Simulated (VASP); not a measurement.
Input of a VASP 6.6.1 run:

The input INCAR:

```
SYSTEM = Zr2CO2
  ALGO = Normal
  DIPOL = 0.5 0.5 0.500
  EDIFF = 1E-6
  EDIFFG = -0.01
  ENCUT = 520
  GGA = PE
  IBRION = 2
  IDIPOL = 3
  ISIF = 2
  ISMEAR = 0
  IVDW = 12
  LASPH = .TRUE.
  LCHARG = .FALSE.
  LDIPOL = .TRUE.
  LREAL = .FALSE.
  LUSENCCL = .FALSE.
  LWAVE = .FALSE.
  NELM = 100
  NSW = 60
  PREC = Accurate
  SIGMA = 0.02
```

The input KPOINTS:

```
k-points
0
G
  12 12 1
  0 0 0
```

The input POSCAR:

```
Zr2CO2
1.0
    3.1314462698      0.0000000000      0.0000000000
   -1.5657231349      2.7672571635      0.0000000000
    0.0000000000      0.0000000000     34.0000000000
Zr C O
2 1 2
Direct
    0.3333333333      0.6666666667      0.5434577247
    0.6666666667      0.3333333333      0.4565422753
    0.0000000000      0.0000000000      0.5000000000
    0.0000000000      0.0000000000      0.5751873716
    0.0000000000      0.0000000000      0.4248126284
```

Potentials or basis: VASP PAW PBE potentials, release 64 (Zr_sv, C, O).

Launch:

```bash
$ cat potpaw_PBE.64/Zr_sv/POTCAR potpaw_PBE.64/C/POTCAR potpaw_PBE.64/O/POTCAR > POTCAR
$ mpirun -np 1 vasp_std > vasp.out
```

(1) What does it give for the energy gained by relaxing?

(2) What does it give for the dispersion energy per atom?

## Answers

(1) 0.9 meV/atom.

(2) -0.221 eV.

Caveat: the cell differs from its parent crystal (strain along x -0.020).

Cost: the PBE+D3(BJ) relaxation behind this (5 atoms in its input) took 19 min of wall time on one NVIDIA H100 GPU, with one MPI rank of AMD EPYC 7R13 (Zen 3). The host and GPU were shared, so the time is rough.
